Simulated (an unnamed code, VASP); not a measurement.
**One calculation of Ge, two programs**

```
Ge
1.0
     4.12353    0.00000    0.00000
     0.00000    4.12353    0.00000
     0.00000    0.00000    6.59837
Ge
6
Direct
  0.00000 0.00000 0.25000
  0.00000 0.00000 0.75000
  0.65668 0.23682 0.50000
  0.34332 0.76318 0.50000
  0.76318 0.65668 0.00000
  0.23682 0.34332 0.00000
```

Alike in both runs: task relaxation of cell and atoms; functional PBE; k mesh 4 × 4 × 4; occupations gaussian, width 0.1 eV; no spin polarisation.

|  | VASP | unnamed code |
| --- | --- | --- |
| version | VASP 6.6.1 | unnamed code |
| potentials or method | VASP PAW PBE potentials, release 64 (Ge_d), cutoff 600 eV | scalar-relativistic, plane waves, PAW |
| valence electrons in the cell | 84 | 84 |

|  | VASP | unnamed code | unnamed code less VASP |
| --- | --- | --- | --- |
| gap on the k mesh at the Fermi level, each at its own relaxed structure (eV) | none | none | - |
| relaxed volume (Å³/atom) | 22.34 | 22.19 | -0.146 |
| relaxed length of the cell vector where the two differ most in proportion (Å) | 4.250 | 4.232 | -0.0177 |

A gap of «none» marks a metal or a gap that the smearing closes.

The k mesh is coarse, so the values compare programs but aren't converged. Noted on VASP's run: the volume moved by over 15 %.

Time and hardware:

- unnamed code: 121 s of wall time on 1 thread of an Intel Xeon at 2.5 GHz (Skylake/Cascade Lake), started by `dft run input.yaml --threads 1 --pin off --max-ram 2560MiB --backend cpu --events-out ev --progress --plain --runs-dir out`.

Each run was timed once on a shared host, so it is rough. The unnamed code's time covers its whole relaxation, of 8 steps. The unnamed code was a development build. These times show the scale of the cost.
